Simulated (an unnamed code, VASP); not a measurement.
## HfO2: VASP beside the unnamed code

```
CELL_PARAMETERS angstrom
3.43362 0.00000 0.00000
0.00000 3.43362 0.00000
0.00000 0.00000 4.99414
ATOMIC_POSITIONS crystal
Hf 0.50000 0.50000 0.50000
Hf 0.00000 0.00000 0.00000
O 0.00000 0.50000 0.71976
O 0.50000 0.00000 0.78024
O 0.50000 0.00000 0.28024
O 0.00000 0.50000 0.21976
```

Change from the starting cell: hydrostatic strain -4.0%.

Alike in both runs: task single point; functional r2SCAN; k mesh 8 × 8 × 6; non-collinear spin, spin-orbit coupling.

|  | VASP | unnamed code |
| --- | --- | --- |
| version | VASP 6.6.1 | unnamed code |
| potentials or method | VASP PAW PBE potentials, release 64 (Hf_pv, O) | plane waves, PAW |
| plane-wave cutoff (eV) | 520 | 500 |
| occupations | gaussian, width 0.01 eV | fixed |
| valence electrons in the cell | 44 | 76 |

```tsv
	VASP	unnamed code	unnamed code less VASP
pressure (GPa)	29.7	33.8	+4.14
traceless stress, the component that is largest in VASP (GPa)	-6.94	-6.86	+0.076
rms of the force components (eV/Å)	0.020	0.006	-0.0147
```

VASP's potentials were made for PBE, not for r2SCAN. Atom by atom the forces differ by 0.015 eV/Å (rms over components). The pressures are high and differ by over a tenth, so treat them with care. VASP's potentials hold 44 valence electrons a cell and the unnamed code's 76, so a difference there can come from the potentials and not from the codes.

Cost of the runs:

|  | VASP | unnamed code |
| --- | --- | --- |
| wall time | not given | 6.6 s |
| run on | 4 cores (one MPI rank each) | 2 threads |
| processor | virtual AMD Turin | AMD EPYC 7R13 (Zen 3) |
| GPUs | none | 1 NVIDIA H100 GPU |
| launch command | `mpirun -np 4 vasp_ncl > vasp.out` | not recorded |

Each run was timed once on a host shared with other jobs, which can slow it. A run may also have computed things that aren't shown. The unnamed code was a development build. These times show the scale of the cost.
